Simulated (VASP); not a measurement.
Input of a VASP 6.6.1 run:

The input INCAR:

```
PREC = Accurate ; ENCUT = 520
EDIFF = 1E-6 ; ISMEAR = 0
SIGMA = 0.02 ; LREAL = False
LASPH = True ; NELM = 120
ALGO = Normal ; ISIF = 2
LWAVE = False ; LCHARG = False
LDIPOL = True ; IDIPOL = 3
DIPOL = 0.5 0.5 0.500 ; GGA = PE
IVDW = 12 ; NBANDS = 20
GGA_COMPAT = False ; NELMDL = -8
```

The input KPOINTS:

```
Automatic mesh
0
Gamma
  9 9 1
```

Contents of POSCAR:

```
SnO2
1.0
    3.3010000000      0.0000000000      0.0000000000
   -1.6505000000      2.8587498579      0.0000000000
    0.0000000000      0.0000000000     32.0000000000
Sn O
1 2
Direct
    0.0000000000      0.0000000000      0.5000000000
    0.3333333333      0.6666666667      0.5306406250
    0.6666666667      0.3333333333      0.4693593750
```

Potentials or basis: VASP PAW PBE potentials, release 64 (Sn_d, O).

The run is started by

```console
$ cat potpaw_PBE.64/Sn_d/POTCAR potpaw_PBE.64/O/POTCAR > POTCAR
$ mpirun -np 1 vasp_std > vasp.out
```

Task: What does it give for the largest force?

Result: 0.009 eV/Å.

Task: What does it give for the dispersion energy per atom?

Result: -0.111 eV.

Task: Predict the band gap on the k mesh.

Result: 2.20 eV (least direct gap 2.76 eV).

Forces in eV/Å, atoms in the order of the input:
```
Sn   0.000  0.000  0.000
O    0.000  0.000  0.009
O    0.000  0.000 -0.009
```

Caveat: spin-orbit coupling is left out, which moves the levels of the heavy elements.

The PBE+D3(BJ) single point behind this (3 atoms in its input) took 2.8 min (wall time) on one MPI rank of Intel Xeon (Emerald Rapids). The host was shared with other jobs.
